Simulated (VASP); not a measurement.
MgSe: single point with PBE+D3(BJ)

MgSe, a slab with vacuum:

```xyz
2
Lattice="3.9730 0.0000 0.0000 -1.9865 3.4407 0.0000 0.0000 0.0000 28.0000" Properties=species:S:1:pos:R:3 pbc="T T T"
Mg    0.0000    2.2938   14.5000
Se    1.9865    1.1469   13.5000
```

```yaml
Program: VASP 6.6.1
Task: single point
Functional: PBE
Dispersion: D3(BJ)
Potentials_or_basis: VASP PAW PBE potentials, release 64 (Mg, Se)
Cutoff: 520 eV
k_mesh: 6 × 6 × 1
Occupations: gaussian, width 0.02 eV
Spin: no spin polarisation
Dipole_correction: yes
Further_INCAR_settings: ALGO = Normal; EDIFF = 1e-06; NBANDS = 11; NELMDL = -8
```

```yaml
Largest_force: 1.044 eV/Å
Band_gap_on_the_k_mesh: 1.27 eV
Dispersion_energy_per_atom: -0.142 eV
```

Forces on the atoms (eV/Å):
```
Mg   0.000  0.000 -1.044
Se   0.000  0.000  1.044
```

Levels at points of the mesh, in eV from the valence-band top:
| k point | band 1 | band 2 | band 3 | band 4 | band 5 | band 6 | band 7 | band 8 | band 9 |
| --- | --- | --- | --- | --- | --- | --- | --- | --- | --- |
| (0.00, 0.00, 0.00) | -11.66 | -2.34 | 0.00 | 0.00 | 1.27 | 3.03 | 3.55 | 4.41 | 5.18 |
| (0.50, 0.00, 0.00) | -11.10 | -3.20 | -1.02 | -0.72 | 2.50 | 3.74 | 5.38 | 5.98 | 6.31 |

Wall time 2.5 min on 1 thread of Intel Xeon 8259CL, on a shared host, peak memory 0.45 GiB.
